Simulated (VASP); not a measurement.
A run of VASP 6.6.1:

INCAR

```
PREC = Accurate
ENCUT = 500
EDIFF = 1E-6
ISMEAR = 0
SIGMA = 0.1
LREAL = False
LASPH = True
NELM = 120
ALGO = Normal
ISIF = 2
LWAVE = False
LCHARG = False
NBANDS = 12
GGA_COMPAT = False
```

The input KPOINTS:

```
Automatic mesh
0
Gamma
  18 18 18
```

The input POSCAR:

```
Ta
1.0
   -1.6263574659      1.6263574659      1.6263574659
    1.6263574659     -1.6263574659      1.6263574659
    1.6263574659      1.6263574659     -1.6263574659
Ta
1
Direct
    0.0000000000      0.0000000000      0.0000000000
```

Potentials or basis: VASP PAW LDA potentials, release 64 (Ta_pv).

The run is started by

```bash
$ cat potpaw_LDA.64/Ta_pv/POTCAR > POTCAR
$ mpirun -np 1 vasp_std > vasp.out
```

Hardware: 1 thread of Intel Xeon 8481C, on a shared host.

**Question.** How long does it take, and how much memory?

**Answer.** Run time: 19 s on 1 thread of Intel Xeon 8481C (shared host), peak memory 0.16 GiB. Counts: scf iterations 10, k points 195.
